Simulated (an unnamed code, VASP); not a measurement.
# SbAs: VASP beside the unnamed code

The input INCAR:

```
PREC = Accurate ; ENCUT = 400
EDIFF = 1E-6 ; ISMEAR = 0
SIGMA = 0.05 ; LREAL = F
LASPH = T ; NELM = 120
ALGO = Normal ; ISIF = 2
LWAVE = F ; LCHARG = T
LDIPOL = T ; IDIPOL = 3
DIPOL = 0.5 0.5 0.256 ; GGA = PE
IVDW = 12 ; LELF = T
LVHAR = T ; LVACPOTAV = T
NBANDS = 12 ; GGA_COMPAT = F
NELMDL = -8
```

The input KPOINTS:

```
regular mesh
0
Gamma
  9 9 1
```

POSCAR

```
SbAs
1.0
    3.8235738405      0.0000000000      0.0000000000
   -1.9117869203      3.3113120791      0.0000000000
    0.0000000000      0.0000000000     20.5389611575
As Sb
1 1
Direct
    0.3333333333      0.6666666667      0.2930761947
    0.6666666667      0.3333333333      0.2190957939
```

Input for the unnamed code:

```yaml
crystal:
  lattice:
    - [3.8235738405, 0.0, 0.0]
    - [-1.9117869203, 3.3113120791, 0.0]
    - [0.0, 0.0, 20.5389611575]
  atoms:
    - { symbol: As, position: [0.3333333333, 0.6666666667, 0.2930761947] }
    - { symbol: Sb, position: [0.6666666667, 0.3333333333, 0.2190957939] }
kpoints:
  mp_grid: { grid: [9, 9, 1] }
hamiltonian:
  xc: pbe
  dispersion: d3bj
scf:
  occupations: { method: gaussian, width: 0.05 }
output:
  forces: true
  eigenvalues: true
efield:
  axis: 3
  dipole_correction: true
  ramp_width: 0.04
accuracy: high
```

Alike in both runs: task single point; functional PBE; dispersion D3(BJ); k mesh 9 × 9 × 1; occupations gaussian, width 0.05 eV; no spin polarisation.

|  | VASP | unnamed code |
| --- | --- | --- |
| version | VASP 6.6.1 | unnamed code |
| potentials or method | VASP PAW PBE potentials, release 64 (As, Sb) | scalar-relativistic, plane waves, PAW |
| plane-wave cutoff (eV) | 400 | 420 |
| valence electrons in the cell | 10 | 30 |

The unnamed code gave:

| Item | Value |
| --- | --- |
| gap on the k mesh at the Fermi level (eV) | 1.40 |
| rms of the force components (eV/Å) | 0.000 |

Question: Estimate VASP's values.

Answer: gap on the k mesh at the Fermi level (eV): 1.41; rms of the force components (eV/Å): 0.049.

Atom by atom the forces differ by 0.049 eV/Å (rms over components). VASP's potentials hold 10 valence electrons a cell and the unnamed code's 30, so a difference there can come from the potentials and not from the codes.

Spin-orbit coupling is off throughout.

How long it took:

- unnamed code: 6 s of wall time on 1 thread of an Intel Xeon Platinum 8175M (Skylake/Cascade Lake), started by `dft run input.yaml --threads 1 --pin off --max-ram 3072MiB --backend cpu --events-out ev --progress --plain --runs-dir out`.

Each run was timed once on a host shared with other jobs, which can slow it. A time includes anything else that the run computed. The unnamed code was a development build. These times show the scale of the cost.
